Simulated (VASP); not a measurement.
Runs of VASP 6.6.1 on CaS. The structure is that of space group Fm-3m (No. 225), or close to it. The cells are those of the table. 

| task | cell | k mesh | smearing | gap on the mesh (eV) | pressure (GPa) | relaxed volume (Å³/atom) |
| --- | --- | --- | --- | --- | --- | --- |
| single point | a = 4.033 Å, angles 60.0°, 2 atoms | 6 × 6 × 6 | gaussian 0.1 eV | 2.37 | (b) | - |
| relaxation of cell and atoms | relaxed from a = 4.033 Å, angles 60.0°, 2 atoms | 8 × 8 × 8 | gaussian 0.02 eV | 2.38 | 0.0 | 23.35 |
| relaxation of cell and atoms | relaxed from a = 4.051 Å, angles 60.0°, 2 atoms | 6 × 6 × 6 | gaussian 0.1 eV | 2.38 | 0.1 | 23.32 |
| single point | a = 4.039 Å, angles 60.0°, 2 atoms | 8 × 8 × 8 | gaussian 0.02 eV | 2.38 | 0.1 | - |
| single point | a = 4.051 Å, angles 60.0°, 2 atoms | 6 × 6 × 6 | gaussian 0.1 eV | 2.40 | (a) | - |

Alike in all rows: level PBE; potentials or basis VASP PAW PBE potentials, release 64 (Ca_sv, S); no spin polarisation; cutoff (eV) 500.

Task: Fill in the values left out.

Result: (a) -0.4; (b) 0.4.

A k mesh can miss the band edges.

Wall times with 2 atoms in the input: PBE single point (3 runs), 7.6 to 11 s each; PBE cell relaxation (2 runs), 14 to 25 s each. They ran on one MPI rank of Intel Xeon 6975P-C (Granite Rapids). Launch command: `mpirun -np 1 vasp_std > vasp.out`. This isn't a like-for-like benchmark. The hosts were shared, so the times are rough.
